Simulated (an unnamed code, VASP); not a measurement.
# Two plane-wave programs on MgS5

```xyz
6
Lattice="5.3387 0.0000 0.0000 -2.6693 4.6234 0.0000 0.0000 0.0000 4.9305" Properties=species:S:1:pos:R:3 pbc="T T T"
Mg    0.0000    0.0000    2.4652
S     2.6693    1.5411    3.4359
S     0.0000    0.0000    0.0000
S     2.6693    1.5411    1.4946
S     0.0000    3.0823    1.4946
S     0.0000    3.0823    3.4359
```

Change from the starting cell: species swapped into the BaSn5 type (P6/mmm, No. 191).

Alike in both runs: functional PBE; k mesh 12 × 12 × 6; occupations gaussian, width 0.1 eV; no spin polarisation.

The unnamed code relaxed the structure, and its values are those at the end. VASP's run is a single point on that final structure, the one shown.

|  | VASP | unnamed code |
| --- | --- | --- |
| version | VASP 6.6.1 | unnamed code |
| potentials or method | VASP PAW PBE potentials, release 64 (Mg, S) | scalar-relativistic, plane waves, PAW |
| plane-wave cutoff (eV) | 520 | 420 |
| valence electrons in the cell | 32 | 40 |

The unnamed code gave:

| Property | Result |
| --- | --- |
| gap on the k mesh at the Fermi level (eV) | none |
| pressure (GPa) | 0.0 |
| rms of the force components (eV/Å) | 0.001 |

Problem. Which values does VASP return?

Solution. gap on the k mesh at the Fermi level (eV): none; pressure (GPa): -0.5; rms of the force components (eV/Å): 0.105.

A gap of «none» marks a metal or a gap that the smearing closes. VASP's potentials hold 32 valence electrons a cell and the unnamed code's 40, so a difference there can come from the potentials and not from the codes.

Time and hardware:

- unnamed code: 276 s of wall time on 1 thread of an Arm Neoverse V1, started by `dft run input.yaml --threads 1 --pin off --max-ram 2560MiB --backend cpu --events-out ev --progress --plain --runs-dir out`.

Each time is that of a single run on a shared host, so it is rough. The unnamed code's time covers its whole relaxation, of 18 steps. The unnamed code was a development build. These times show the scale of the cost.
